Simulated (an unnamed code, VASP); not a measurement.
# One calculation of BN, two programs

```
B N
1.0
     0.00000    3.49532    2.16609
     1.25163    0.00000    2.16609
     1.25163    3.49532    0.00000
B N
1 1
Direct
  0.00005 0.00005 0.99995
  0.66665 0.66665 0.33335
```

Alike in both runs: task relaxation of cell and atoms; functional PBE; k mesh 6 × 6 × 6; occupations gaussian, width 0.02 eV; no spin polarisation.

|  | VASP | unnamed code |
| --- | --- | --- |
| version | VASP 6.6.1 | unnamed code |
| potentials or method | VASP PAW PBE potentials, release 64 (B_h, N_h), cutoff 1330 eV | scalar-relativistic, plane waves, PAW |
| valence electrons in the cell | 8 | 8 |

VASP gave:

| Item | Value |
| --- | --- |
| gap on the k mesh at the Fermi level, each at its own relaxed structure (eV) | 4.36 |
| relaxed volume (Å³/atom) | 11.34 |
| relaxed length of the cell vector where the two differ most in proportion (Å) | 4.338 |

Question: Estimate the unnamed code's values.

Answer: gap on the k mesh at the Fermi level, each at its own relaxed structure (eV): 4.34; relaxed volume (Å³/atom): 11.54; relaxed length of the cell vector where the two differ most in proportion (Å): 4.407.

The k mesh is coarse, so the values compare programs but aren't converged. Noted on VASP's run: the volume moved by over 15 %.

Cost of the runs:

|  | VASP | unnamed code |
| --- | --- | --- |
| wall time | not given | 19 s |
| run on | 1 core | 1 thread |
| processor | AMD EPYC 9R45 (Zen 5) | Intel Xeon 6975P-C (Granite Rapids) |
| launch command | `mpirun -np 1 vasp_std > vasp.out` | `dft run input.yaml --threads 1 --pin off --max-ram 2560MiB --backend cpu --events-out ev --progress --plain --runs-dir out` |

Each time is that of a single run on a shared host, so it is rough. The unnamed code's time covers its whole relaxation, of 24 steps. The unnamed code was a development build. These times show the scale of the cost.
